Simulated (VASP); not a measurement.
# GaN in VASP: single point with r2SCAN

Aim: the single point of GaN with r2SCAN.

All numbers are computed with VASP 6.6.1; they aren't measurements. Logs are shortened: lines on timing, memory, paths and dates and some standing lists are left out, and cuts for length are marked.

## (1) The cell of the first run

The cell holds a slab with vacuum, 2 atoms: a = 3.117 Å, b = 3.117 Å, c = 24.600 Å, α = 90.00°, β = 90.00°, γ = 120.00°.

## (2) Single point, r2SCAN, non-collinear spin, zero start, spin-orbit coupling (strain -2.0%)

POSCAR reads:

```
GaN
1.0
    3.1170251443      0.0000000000      0.0000000000
   -1.5585125721      2.6994229592      0.0000000000
    0.0000000000      0.0000000000     24.6000000000
Ga N
1 1
Direct
    0.3333333333      0.6666666667      0.3333333333
    0.6666666667      0.3333333333      0.3333333333
```

INCAR.step1 reads:

```
SYSTEM = GaN
PREC = Accurate ; ENCUT = 580
ISMEAR = 0 ; SIGMA = 0.01
LREAL = .FALSE. ; LASPH = .TRUE.
NELM = 200 ; MAGMOM = 0 0 0 0 0 0
LSORBIT = .TRUE. ; GGA_COMPAT = .FALSE.
LDIPOL = .TRUE. ; IDIPOL = 3
DIPOL = 0.5 0.5 0.333 ; NBANDS = 30
GGA = PE ; ALGO = Normal
EDIFF = 1E-5 ; LWAVE = .TRUE.
LCHARG = .FALSE. ; NELMDL = -8
```

INCAR.step2 reads:

```
SYSTEM = GaN
PREC = Accurate ; ENCUT = 580
EDIFF = 1E-6 ; ISMEAR = 0
SIGMA = 0.01 ; LREAL = .FALSE.
LASPH = .TRUE. ; NELM = 200
ALGO = Normal ; ISIF = 2
LWAVE = .FALSE. ; LCHARG = .FALSE.
MAGMOM = 0 0 0 0 0 0 ; LORBIT = 11
LSORBIT = .TRUE. ; GGA_COMPAT = .FALSE.
LORBMOM = .TRUE. ; LDIPOL = .TRUE.
IDIPOL = 3 ; DIPOL = 0.5 0.5 0.333
METAGGA = R2SCAN ; LMIXTAU = .TRUE.
NBANDS = 30 ; ISTART = 1
```

KPOINTS reads:

```
regular mesh
0
G
  12 12 1
  0 0 0
```

Potentials or basis: VASP PAW PBE potentials, release 64 (Ga_d, N).

Started as:

```
$ cat potpaw_PBE.64/Ga_d/POTCAR potpaw_PBE.64/N/POTCAR > POTCAR
$ cp INCAR.step1 INCAR
$ mpirun -np 1 vasp_ncl > vasp.out
$ cp INCAR.step2 INCAR
$ mpirun -np 1 vasp_ncl > vasp.out
```

OUTCAR:

```text
SYSTEM = GaN
   PREC = Accurate
   ENCUT = 580
   EDIFF = 1E-6
   ISMEAR = 0
   LREAL = .FALSE.
   LASPH = .TRUE.
   NELM = 200
   ISIF = 2
   LORBIT = 11
   LSORBIT = .TRUE.
   METAGGA = R2SCAN
   ISTART = 1

 ion  position               nearest neighbor table
   1  0.333  0.667  0.333-   2 1.80   2 1.80   2 1.80
   2  0.667  0.333  0.333-   1 1.80   1 1.80   1 1.80

  LATTYP: Found a hexagonal cell.
 ALAT       =     3.1170251443
 C/A-ratio  =     7.8921403778

  Lattice vectors:

 A1 = (   3.1170251443,   0.0000000000,   0.0000000000)
 A2 = (  -1.5585125721,   2.6994229592,   0.0000000000)
 A3 = (   0.0000000000,   0.0000000000,  24.6000000000)

Analysis of symmetry for initial positions (statically):
=====================================================================
 Subroutine PRICEL returns:
 Original cell was already a primitive cell.

 Routine SETGRP: Setting up the symmetry group for a
 hexagonal supercell.

 Subroutine GETGRP returns: Found 12 space group operations
 (whereof  6 operations were pure point group operations)
 out of a pool of 24 trial point group operations.

The static configuration has the point symmetry C_3v.
 The point group associated with its full space group is D_3h.

Analysis of symmetry for dynamics (positions and initial velocities):
=====================================================================
 Subroutine PRICEL returns:
 Original cell was already a primitive cell.

 Routine SETGRP: Setting up the symmetry group for a
 hexagonal supercell.

 Subroutine GETGRP returns: Found 12 space group operations
 (whereof  6 operations were pure point group operations)
 out of a pool of 24 trial point group operations.

The dynamic configuration has the point symmetry C_3v.
 The point group associated with its full space group is D_3h.

Analysis of structural, dynamic, and magnetic symmetry:
=====================================================================
 Subroutine PRICEL returns:
 Original cell was already a primitive cell.

 Routine SETGRP: Setting up the symmetry group for a
 hexagonal supercell.

 Subroutine GETGRP returns: Found 12 space group operations
 (whereof  6 operations were pure point group operations)
 out of a pool of 24 trial point group operations.

The overall configuration has the point symmetry C_3v.
 The point group associated with its full space group is D_3h.

 Subroutine INISYM returns: Found 12 space group operations
 (whereof  6 operations are pure point group operations),
 and found     1 'primitive' translations

----------------------------------------------------------------------------------------

                                     Primitive cell

  volume of cell :     206.9886

  direct lattice vectors                    reciprocal lattice vectors
     3.117025144  0.000000000  0.000000000     0.320818715  0.185224771  0.000000000
    -1.558512572  2.699422959  0.000000000     0.000000000  0.370449542  0.000000000
     0.000000000  0.000000000 24.600000000     0.000000000  0.000000000  0.040650407

  length of vectors
     3.117025144  3.117025144 24.600000000     0.370449542  0.370449542  0.040650407

  position of ions in fractional coordinates (direct lattice)
     0.333333333  0.666666667  0.333333333
     0.666666667  0.333333333  0.333333333

  ion indices of the primitive-cell ions
   primitive index   ion index
                 1           1
                 2           2

----------------------------------------------------------------------------------------

 KPOINTS: regular mesh

Automatic generation of k-mesh.
 Grid dimensions read from file:
 generate k-points for:   12   12    1

 Generating k-lattice:

  Cartesian coordinates                     Fractional coordinates (reciprocal lattice)
     0.026734893  0.015435398  0.000000000     0.083333333  0.000000000  0.000000000
[... 103 lines left out ...]
  ---------------------------------------------------
  ext. energy  EPLUGINS =         0.00000000
  ---------------------------------------------------
  free energy    TOTEN  =       -20.92067579 eV

  energy without entropy =      -20.92067579  energy(sigma->0) =      -20.92067579

 E-fermi :  -4.3491     XC(G=0):  -1.8212

 val. band max:       -4.3978076929   @ k =   0.0000   0.0000   0.0000
 cond. band min:      -1.3310063974   @ k =   0.0000   0.0000   0.0000
 fundamental gap:      3.0668012955
 Fermi energy:        -4.3491012741

 k-point     1 :       0.0000    0.0000    0.0000
  band No.  band energies     occupation
      1     -20.7515      1.00000
      2     -20.7515      1.00000
      3     -18.2186      1.00000
      4     -18.2186      1.00000
      5     -17.8365      1.00000
      6     -17.8365      1.00000
[... 781 lines left out ...]
     29       4.8392      0.00000
     30       4.8394      0.00000

 [... further k-points ...]

------------------------ aborting loop because EDIFF is reached ----------------------------------------

 vacuum level on the upper side and lower side of the slab       (xc-potential included)        -0.001         0.004

  FORCE on cell =-STRESS in cart. coord.  units (eV):
  Direction    XX          YY          ZZ          XY          YZ          ZX
  --------------------------------------------------------------------------------------
  -------------------------------------------------------------------------------------
  Total        2.8813762      2.8813762     -0.0153765      0.0000000      0.0000000      0.0000000
  in kB       22.3030465     22.3030465     -0.1190207      0.0000000      0.0000000      0.0000000
  external PRESSURE =      14.8290241 kB  Pullay stress =       0.0000000 kB

 VOLUME and BASIS-vectors are now :
 -----------------------------------------------------------------------------
  energy-cutoff  :      580.00
  volume of cell :      206.99
      direct lattice vectors                 reciprocal lattice vectors
     3.117025144  0.000000000  0.000000000     0.320818715  0.185224771  0.000000000
    -1.558512572  2.699422959  0.000000000     0.000000000  0.370449542  0.000000000
     0.000000000  0.000000000 24.600000000     0.000000000  0.000000000  0.040650407

 POSITION                                       TOTAL-FORCE (eV/Angst)
 -----------------------------------------------------------------------------------
     -0.00000      1.79962      8.20000         0.000000      0.000000      0.000000
      1.55851      0.89981      8.20000        -0.000000     -0.000000     -0.000000
 -----------------------------------------------------------------------------------
    total drift:                                0.000001     -0.000000     -0.000510

  FREE ENERGIE OF THE ION-ELECTRON SYSTEM (eV)
  ---------------------------------------------------
  free  energy   TOTEN  =       -20.9206757870 eV

  energy  without entropy=      -20.9206757870  energy(sigma->0) =      -20.92067579

 vacuum level on the upper side and lower side of the slab         1.101         1.107

 orbital moment (x)

 # of ion     p       d       tot
 ----------------------------------------
  1         0.000  -0.000  -0.000
  2        -0.000   0.000  -0.000
 ----------------------------------------
            0.000  -0.000  -0.000

 orbital moment (y)

 # of ion     p       d       tot
 ----------------------------------------
  1        -0.000  -0.000  -0.000
  2        -0.000   0.000  -0.000
 ----------------------------------------
           -0.000  -0.000  -0.000

 orbital moment (z)

 # of ion     p       d       tot
 ----------------------------------------
  1         0.000   0.000   0.000
  2         0.000   0.000   0.000
 ----------------------------------------
            0.000   0.000   0.000

 Spin-Orbit-Coupling matrix elements

 Ion:    1  E_soc:     -0.0111176
 l=   1
     0.0000000    -0.0009682    -0.0011712
    -0.0009682     0.0000000    -0.0009682
    -0.0011712    -0.0009682     0.0000000
 l=   2
     0.0000000    -0.0001587     0.0000000    -0.0001587    -0.0006520
    -0.0001587     0.0000000    -0.0005052    -0.0001543    -0.0001587
     0.0000000    -0.0005052     0.0000000    -0.0005052     0.0000000
    -0.0001587    -0.0001543    -0.0005052     0.0000000    -0.0001587
    -0.0006520    -0.0001587     0.0000000    -0.0001587     0.0000000
 l=   3
     0.0000000     0.0000000     0.0000000     0.0000000     0.0000000     0.0000000     0.0000000
     0.0000000     0.0000000     0.0000000     0.0000000     0.0000000     0.0000000     0.0000000
     0.0000000     0.0000000     0.0000000     0.0000000     0.0000000     0.0000000     0.0000000
     0.0000000     0.0000000     0.0000000     0.0000000     0.0000000     0.0000000     0.0000000
     0.0000000     0.0000000     0.0000000     0.0000000     0.0000000     0.0000000     0.0000000
     0.0000000     0.0000000     0.0000000     0.0000000     0.0000000     0.0000000     0.0000000
     0.0000000     0.0000000     0.0000000     0.0000000     0.0000000     0.0000000     0.0000000

 Ion:    2  E_soc:     -0.0001005
 l=   1
     0.0000000    -0.0000175    -0.0000151
    -0.0000175     0.0000000    -0.0000175
    -0.0000151    -0.0000175     0.0000000
 l=   2
     0.0000000     0.0000000     0.0000000     0.0000000     0.0000000
     0.0000000     0.0000000     0.0000000     0.0000000     0.0000000
     0.0000000     0.0000000     0.0000000     0.0000000     0.0000000
     0.0000000     0.0000000     0.0000000     0.0000000     0.0000000
     0.0000000     0.0000000     0.0000000     0.0000000     0.0000000
 l=   3
     0.0000000     0.0000000     0.0000000     0.0000000     0.0000000     0.0000000     0.0000000
     0.0000000     0.0000000     0.0000000     0.0000000     0.0000000     0.0000000     0.0000000
     0.0000000     0.0000000     0.0000000     0.0000000     0.0000000     0.0000000     0.0000000
     0.0000000     0.0000000     0.0000000     0.0000000     0.0000000     0.0000000     0.0000000
     0.0000000     0.0000000     0.0000000     0.0000000     0.0000000     0.0000000     0.0000000
     0.0000000     0.0000000     0.0000000     0.0000000     0.0000000     0.0000000     0.0000000
     0.0000000     0.0000000     0.0000000     0.0000000     0.0000000     0.0000000     0.0000000

 total charge

# of ion       s       p       d       tot
------------------------------------------
    1        0.829   0.990  10.223  12.042
    2        1.229   2.596   0.000   3.824
--------------------------------------------------
tot          2.058   3.586  10.223  15.867

 magnetization (x)

# of ion       s       p       d       tot
------------------------------------------
    1        0.000   0.000   0.000   0.000
    2        0.000   0.000   0.000   0.000
--------------------------------------------------
tot          0.000   0.000   0.000   0.000

 magnetization (y)

# of ion       s       p       d       tot
------------------------------------------
    1        0.000   0.000   0.000   0.000
    2        0.000   0.000   0.000   0.000
--------------------------------------------------
tot          0.000   0.000   0.000   0.000

 magnetization (z)

# of ion       s       p       d       tot
------------------------------------------
    1       -0.000   0.000   0.000   0.000
    2       -0.000   0.000   0.000  -0.000
--------------------------------------------------
tot         -0.000   0.000   0.000   0.000
```

It took 60 min on 1 thread of Intel Xeon Platinum 8259CL at 2.50GHz (Skylake/Cascade Lake), shared host; peak memory 1.2 GiB.

What came out:

| Item | Value |
| --- | --- |
| Free energy | -20.9207 eV |
| Net moment | 0.00 μB per cell |
| Valence electrons inside the program's atomic spheres | Ga 12.04; N 3.82 |

Moments on the atoms (μB; x, y, z):
```
Ga  0.00 0.00 0.00
N   0.00 0.00 0.00
```

Caveat: the cell differs from its parent crystal (strain -2.0%); the PAW data sets were made with another functional, which shifts forces and pressure a little.
